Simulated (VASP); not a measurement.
Here is a VASP 6.6.1 calculation.

File INCAR:

```
  PREC = Accurate
  ENCUT = 600
  EDIFF = 1E-6
  ISMEAR = 0
  SIGMA = 0.1
  LREAL = F
  LASPH = T
  NELM = 100
  ALGO = Normal
  ISIF = 3
  LWAVE = F
  LCHARG = F
  GGA = PE
  IBRION = 2
  NSW = 100
  EDIFFG = -0.01
  KPAR = 4
```

KPOINTS

```
Automatic mesh
0
Gamma
  8 4 8
```

Contents of POSCAR:

```
Sn4F
1.0
    5.1021290298      0.0000000000      0.0000000000
    0.0000000000      9.2279436585      0.0000000000
   -0.0717137802      0.0000000000      5.5396974798
Sn F
8 2
Direct
    0.5547217270      0.1591267219      0.2201910687
    0.4452782730      0.6591267219      0.2798089313
    0.9476857424      0.8638436703      0.1582934220
    0.0523142576      0.3638436703      0.3417065780
    0.0523142576      0.1361563297      0.8417065780
    0.9476857424      0.6361563297      0.6582934220
    0.5547217270      0.3408732781      0.7201910687
    0.4452782730      0.8408732781      0.7798089313
    0.0000000000      0.0000000000      0.5000000000
    0.0000000000      0.5000000000      0.0000000000
```

Potentials or basis: VASP PAW PBE potentials, release 64 (Sn_d, F).

The run is started by

```bash
$ cat potpaw_PBE.64/Sn_d/POTCAR potpaw_PBE.64/F/POTCAR > POTCAR
$ mpirun -np 4 vasp_std > vasp.out
```

Estimate the relaxed volume.

25.89 Å³/atom.

Estimate the relaxed cell.

a = 5.064 Å, b = 9.305 Å, c = 5.495 Å, α = 90.00°, β = 89.10°, γ = 90.00°.

The path:
| step | energy change (eV) | largest force (eV/Å) | pressure (GPa) | volume (Å³) |
| --- | --- | --- | --- | --- |
| 1 | 0.0000 | 0.0538 | -0.14 | 260.82 |
| 2 | -0.0034 | 0.0567 | -0.02 | 259.95 |
| 3 | -0.0065 | 0.0663 | 0.28 | 257.90 |
| 4 | -0.0087 | 0.0555 | 0.15 | 258.44 |
| 5 | -0.0099 | 0.0438 | 0.00 | 259.05 |
| 6 | -0.0100 | 0.0405 | -0.03 | 259.21 |
| 7 | -0.0111 | 0.0328 | -0.03 | 259.23 |
| 8 | -0.0123 | 0.0185 | -0.03 | 259.26 |
| 9 | -0.0118 | 0.0567 | -0.02 | 259.33 |
| 10 | -0.0126 | 0.0228 | -0.04 | 259.29 |
| 11 | -0.0128 | 0.0226 | 0.00 | 258.96 |
| 12 | -0.0129 | 0.0241 | 0.11 | 258.31 |
| 13 | -0.0130 | 0.0227 | 0.12 | 258.31 |
| 14 | -0.0133 | 0.0174 | 0.09 | 258.32 |
| 15 | -0.0135 | 0.0125 | 0.06 | 258.32 |
| 16 | -0.0135 | 0.0126 | 0.05 | 258.32 |
| 17 | -0.0137 | 0.0093 | 0.03 | 258.52 |
| 18 | -0.0137 | 0.0053 | -0.05 | 258.95 |
| 19 | -0.0137 | 0.0073 | -0.04 | 258.87 |

The PBE cell relaxation behind this (10 atoms in its input) took 63 min (wall time) on 4 MPI ranks of Intel Xeon 6975P-C (Granite Rapids). The host was shared with other jobs.
